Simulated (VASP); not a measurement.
# ZrO2 (Fm-3m) in VASP: a series of runs, part 2 of 2

VASP 6.6.1. Earlier steps stand in the parts before.

### 4 Vibrations by perturbation theory, PBE

This run uses another cell than the first one, of 10.93 Å³/atom.

The input, INCAR:

```
PREC = Accurate ; ENCUT = 600
EDIFF = 1E-8 ; ISMEAR = 0
SIGMA = 0.01 ; LREAL = False
LASPH = True ; NELM = 120
ALGO = Normal ; ISIF = 2
LWAVE = False ; LCHARG = False
GGA = PE ; NBANDS = 19
IBRION = 8 ; NSW = 1
LEPSILON = True ; GGA_COMPAT = False
```

The input, KPOINTS:

```
regular mesh
0
Gamma
  8 8 8
```

The input, POSCAR:

```
ZrO2
1.0
    0.0000000000      2.5407195303      2.5407195303
    2.5407195303      0.0000000000      2.5407195303
    2.5407195303      2.5407195303      0.0000000000
Zr O
1 2
Direct
    0.0000000000      0.0000000000      0.0000000000
    0.2500000000      0.2500000000      0.2500000000
    0.7500000000      0.7500000000      0.7500000000
```

Potentials or basis: VASP PAW PBE potentials, release 64 (Zr_sv, O).

Command:

```
$ cat potpaw_PBE.64/Zr_sv/POTCAR potpaw_PBE.64/O/POTCAR > POTCAR
$ mpirun -np 1 vasp_std > vasp.out
```

OUTCAR:

```text
PREC = Accurate
   ENCUT = 600
   EDIFF = 1E-8
   ISMEAR = 0
   LREAL = False
   LASPH = True
   NELM = 120
   ISIF = 2
   GGA = PE
   IBRION = 8
   NSW = 1
   LEPSILON = True

 ion  position               nearest neighbor table
   1  0.000  0.000  0.000-   3 2.20   3 2.20   3 2.20   2 2.20   2 2.20   2 2.20   3 2.20   2 2.20

   2  0.250  0.250  0.250-   1 2.20   1 2.20   1 2.20   1 2.20
   3  0.750  0.750  0.750-   1 2.20   1 2.20   1 2.20   1 2.20

  LATTYP: Found a face centered cubic cell.
 ALAT       =     5.0814390606

  Lattice vectors:

 A1 = (   0.0000000000,   2.5407195303,   2.5407195303)
 A2 = (   2.5407195303,   0.0000000000,   2.5407195303)
 A3 = (   2.5407195303,   2.5407195303,   0.0000000000)

Analysis of symmetry for initial positions (statically):
=====================================================================
 Subroutine PRICEL returns:
 Original cell was already a primitive cell.

 Routine SETGRP: Setting up the symmetry group for a
 face centered cubic supercell.

 Subroutine GETGRP returns: Found 48 space group operations
 (whereof 48 operations were pure point group operations)
 out of a pool of 48 trial point group operations.

The static configuration has the point symmetry O_h .

Analysis of symmetry for dynamics (positions and initial velocities):
=====================================================================
 Subroutine PRICEL returns:
 Original cell was already a primitive cell.

 Routine SETGRP: Setting up the symmetry group for a
 face centered cubic supercell.
[... 802 lines left out ...]
    2     0.00000     5.75255     0.00000
    3     0.00000     0.00000     5.75255
 ion    2
    1    -2.87628     0.00000     0.00000
    2     0.00000    -2.87628     0.00000
    3     0.00000     0.00000    -2.87628
 ion    3
    1    -2.87628     0.00000     0.00000
    2     0.00000    -2.87628     0.00000
    3     0.00000     0.00000    -2.87628

 INTERNAL STRAIN TENSOR FOR ION    3 for displacements in x,y,z  (eV/Angst):
          X           Y           Z          XY          YZ          ZX
  --------------------------------------------------------------------------------
  x     0.00000    -0.00000    -0.00000     0.00000     7.18939     0.00000
  y     0.00000     0.00000     0.00000     0.00000     0.00000     7.18939
  z    -0.00000    -0.00000     0.00000     7.18939     0.00000     0.00000

 SECOND DERIVATIVES (NOT SYMMETRIZED)
 ------------------------------------
               1X          1Y          1Z          2X          2Y          2Z          3X          3Y          3Z
  1X    -5.204550    0.000000    0.000000    2.602275    0.000000    0.000000    2.602275    0.000000    0.000000
  1Y     0.000000   -5.204550    0.000000    0.000000    2.602275    0.000000    0.000000    2.602275    0.000000
  1Z     0.000000    0.000000   -5.204550    0.000000    0.000000    2.602275    0.000000    0.000000    2.602275
  2X     2.602007    0.000000    0.000000  -10.758998    0.000000    0.000000    8.156992    0.000000    0.000000
  2Y     0.000000    2.602007   -0.000000    0.000000  -10.758998    0.000000    0.000000    8.156992    0.000000
  2Z     0.000000   -0.000000    2.602007    0.000000    0.000000  -10.758998    0.000000    0.000000    8.156992
  3X     2.602007    0.000000    0.000000    8.156992    0.000000    0.000000  -10.758998    0.000000    0.000000
  3Y     0.000000    2.602007   -0.000000    0.000000    8.156992    0.000000    0.000000  -10.758998    0.000000
  3Z     0.000000   -0.000000    2.602007    0.000000    0.000000    8.156992    0.000000    0.000000  -10.758998

 Eigenvectors and eigenvalues of the dynamical matrix
 ----------------------------------------------------

   1 f  =   16.998291 THz   106.803414 2PiTHz  567.001965 cm-1    70.299252 meV
             X         Y         Z           dx          dy          dz
      0.000000  0.000000  0.000000    -0.000000    0.000000    0.000000
      1.270360  1.270360  1.270360    -0.707101   -0.002922   -0.000000
      3.811079  3.811079  3.811079     0.707101    0.002922    0.000000
[... 43 lines left out ...]
   9 f/i=    0.000166 THz     0.001041 2PiTHz    0.005526 cm-1     0.000685 meV
             X         Y         Z           dx          dy          dz
      0.000000  0.000000  0.000000     0.859950   -0.027663    0.003222
      1.270360  1.270360  1.270360     0.360165   -0.011586    0.001350
      3.811079  3.811079  3.811079     0.360165   -0.011586    0.001350

--------------------------------------------------------------------------------------------------------

 MACROSCOPIC STATIC DIELECTRIC TENSOR IONIC CONTRIBUTION
 ------------------------------------------------------
          35.076674     0.000000    -0.000000
           0.000000    35.076674    -0.000000
          -0.000000    -0.000000    35.076674
 ------------------------------------------------------

 ELASTIC MODULI CONTR FROM IONIC RELAXATION (kBar)
 Direction    XX          YY          ZZ          XY          YZ          ZX
 --------------------------------------------------------------------------------
 XX          -0.0000     -0.0000     -0.0000      0.0000     -0.0000     -0.0000
 YY          -0.0000     -0.0000     -0.0000      0.0000      0.0000      0.0000
 ZZ          -0.0000     -0.0000     -0.0000      0.0000      0.0000     -0.0000
 XY           0.0000      0.0000      0.0000   -266.9292     -0.0000     -0.0000
 YZ          -0.0000      0.0000      0.0000     -0.0000   -266.9292     -0.0000
 ZX          -0.0000      0.0000     -0.0000     -0.0000     -0.0000   -266.9292
 --------------------------------------------------------------------------------

 PIEZOELECTRIC TENSOR IONIC CONTR  for field in x, y, z        (C/m^2)
          XX          YY          ZZ          XY          YZ          ZX
  --------------------------------------------------------------------------------
  x    -0.00000    -0.00000    -0.00000    -0.00000     0.00000    -0.00000
  y    -0.00000     0.00000    -0.00000    -0.00000     0.00000    -0.00000
  z    -0.00000    -0.00000    -0.00000     0.00000     0.00000     0.00000
```

It took 16 min on 1 thread of Intel Xeon 8259CL, shared host; peak memory 0.37 GiB.

What came out:

```yaml
Electronic_dielectric_tensor_diagonal: 5.79
Born_charges_mean_of_the_diagonal: Zr +5.75; O -2.88 e
Highest_phonon_frequency_at_Γ_LO-TO_splitting_left_out: 567 cm⁻¹
```

Phonon frequencies in cm⁻¹ (negative: imaginary):
```
              q point                    frequencies
(0.000, 0.000, 0.000)  0 0 0 244 244 244 567 567 567
```

Electronic dielectric tensor:
```
5.79 0.00 0.00
0.00 5.79 0.00
0.00 0.00 5.79
```

Born effective charge tensors (e):
atom 1, Zr
```
5.75 0.00 0.00
0.00 5.75 0.00
0.00 0.00 5.75
```
atom 2, O
```
-2.88  0.00  0.00
 0.00 -2.88  0.00
 0.00  0.00 -2.88
```
atom 3, O
```
-2.88  0.00  0.00
 0.00 -2.88  0.00
 0.00  0.00 -2.88
```

Caveat: the cell stands under pressure or tension, which shifts response properties.
